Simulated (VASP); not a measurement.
Set up this calculation in VASP 6.6.1, as the native input.

```
Task                   : single point
Functional             : PBE
Potentials or basis    : VASP PAW PBE potentials, release 64 (Ti_sv, H)
Cutoff                 : 400 eV
k mesh                 : 1 × 1 × 1
Occupations            : methfessel-paxton, width 0.1 eV
Spin                   : no spin polarisation
Dipole correction      : no
Further INCAR settings : LREAL = Auto; ALGO = Normal; EDIFF = 1e-06; NBANDS = 240
```

The structure of Ti36H (a cell with a defect) lies in POSCAR:

```
Ti36H
1.0
    8.8180724700      0.0000000900      0.0000000000
   -4.4090363100      7.6366747300      0.0000000000
    0.0000000000      0.0000000000      9.2970418700
Ti H
36 1
Direct
    0.1097051108      0.2219465998      0.1225557565
    0.2211065853      0.1094574549      0.3767766187
    0.1106385785      0.2218761503      0.6243244982
    0.2223725046      0.1114753489      0.8759118345
    0.1097147157      0.5540272618      0.1225441399
    0.2146100896      0.4409256777      0.3777598347
    0.1106147193      0.5554269548      0.6243314896
    0.2205852277      0.4431919782      0.8743622018
    0.1108531006      0.8885866205      0.1241797140
    0.2210956658      0.7787970799      0.3767457487
    0.1108243349      0.8887268648      0.6253906437
    0.2223934933      0.7766722022      0.8758906450
    0.4453724777      0.2218969669      0.1225229504
    0.5560134292      0.1115766980      0.3759986293
    0.4441480535      0.2219019429      0.6242774940
    0.5552633844      0.1105195625      0.8748351480
    0.4442008618      0.5551760563      0.1168045724
    0.5590934702      0.4408815445      0.3776544248
    0.4441544299      0.5554537950      0.6273456742
    0.5558722908      0.4431871292      0.8743022903
    0.4453625575      0.8896466329      0.1225632858
    0.5590208246      0.7853106439      0.3777911350
    0.4441287960      0.8889586371      0.6243461180
    0.5558750858      0.7784825412      0.8743759697
    0.7775036692      0.2218765353      0.1229836346
    0.8883425069      0.1115841581      0.3760208945
    0.7774845320      0.2220936455      0.6241705782
    0.8885282090      0.1105219156      0.8748726868
    0.7775183583      0.5540356346      0.1225207992
    0.8883280466      0.4438718474      0.3759828179
    0.7776755873      0.5554135903      0.6242850233
    0.8885293542      0.4437866008      0.8748089031
    0.7774476521      0.8896660091      0.1225733966
    0.8904651574      0.7787940603      0.3767575804
    0.7777224565      0.8889511692      0.6243449348
    0.8875663940      0.7766821463      0.8759066716
    0.4442526678      0.5556777145      0.3207570797
```

These files were run (other wordings do the same):

INCAR

```
SYSTEM = Ti36H
PREC = Accurate ; ENCUT = 400
EDIFF = 1E-6 ; ISMEAR = 1
SIGMA = 0.1 ; LREAL = Auto
LASPH = .TRUE. ; NELM = 120
ALGO = Normal ; ISIF = 2
LWAVE = .FALSE. ; LCHARG = .TRUE.
GGA = PE ; LELF = .TRUE.
LVHAR = .TRUE. ; NBANDS = 240
GGA_COMPAT = .FALSE.
```

KPOINTS

```
Automatic mesh
0
G
  1 1 1
  0 0 0
```

Potentials or basis: VASP PAW PBE potentials, release 64 (Ti_sv, H).

Launch:

```bash
$ cat potpaw_PBE.64/Ti_sv/POTCAR potpaw_PBE.64/H/POTCAR > POTCAR
$ mpirun -np 1 vasp_gam > vasp.out
```

It gave:

```
Pressure               : -1.4 GPa
Largest force          : 0.025 eV/Å
Band gap on the k mesh : zero (an odd number of electrons rules out a gap without spin polarisation)
```

Caveat: the k points lie up to 0.82 Å⁻¹ apart, too coarse for converged energies and pressures of a metal.

Wall time 4.1 min on 1 thread of Intel(R) Xeon(R) Processor (Emerald Rapids) (shared host), peak memory 0.53 GiB.
